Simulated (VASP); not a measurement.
Here is a VASP 6.6.1 calculation.

File INCAR:

```
ALGO = Normal
EDIFF = 1E-8
ENCUT = 660
GGA_COMPAT = F
IBRION = 6
ISIF = 3
ISMEAR = 0
KPAR = 4
LASPH = T
LCHARG = F
LMIXTAU = T
LREAL = F
LWAVE = F
METAGGA = R2SCAN
NELM = 120
NFREE = 2
NSW = 1
POTIM = 0.015
PREC = Accurate
SIGMA = 0.01
```

Contents of KPOINTS:

```
k-points
0
Gamma
  8 8 8
```

The input POSCAR:

```
ZrO2
1.0
    0.0000000000      2.4647528977      2.4647528977
    2.4647528977      0.0000000000      2.4647528977
    2.4647528977      2.4647528977      0.0000000000
Zr O
1 2
Direct
    0.0000000000      0.0000000000      0.0000000000
    0.2500000000      0.2500000000      0.2500000000
    0.7500000000      0.7500000000      0.7500000000
```

Potentials or basis: VASP PAW PBE potentials, release 64 (Zr_sv, O).

Command:

```sh
$ cat potpaw_PBE.64/Zr_sv/POTCAR potpaw_PBE.64/O/POTCAR > POTCAR
$ mpirun -np 4 vasp_std > vasp.out
```

Task: Predict the elastic constants C11, C12, C44.

Result: 726, 204, 93 GPa.

Task: Estimate the Voigt bulk modulus.

Result: 378 GPa.

Task: What does it give for the highest phonon frequency at Γ, LO-TO splitting left out?

Result: 661 cm⁻¹.

Clamped-ion elastic tensor (GPa):
```
726 204 204   0   0   0
204 726 204   0   0   0
204 204 726   0   0   0
  0   0   0 159   0   0
  0   0   0   0 159   0
  0   0   0   0   0 159
```

Pressure term: the cell is under a pressure of 30.2 GPa, the mean of the first three numbers on OUTCAR's first "in kB" line. VASP's IBRION = 6 tables leave the pressure out of the nine constants of the upper-left block (C11, C12, …, C33). This is a convention, and it matters only for a stressed cell: the moduli and the test of stability need the slopes of stress against strain, which include it. So 30.2 GPa was added to those nine, and the others, such as C44, are unchanged. That makes C11 726 GPa in place of 695, and the Voigt bulk modulus 378 GPa in place of 348.

Caveat: the cell is under stress, which shifts elastic constants; the PAW data sets were made with another functional, which shifts forces and pressure a little.

Run time: a run of the r2SCAN elastic-constant calculation behind this (3 atoms in its input) took 25 min (wall time) on 4 MPI ranks of Intel Xeon Platinum 8259CL (Skylake/Cascade Lake). The host was shared with other jobs, which can slow a run.
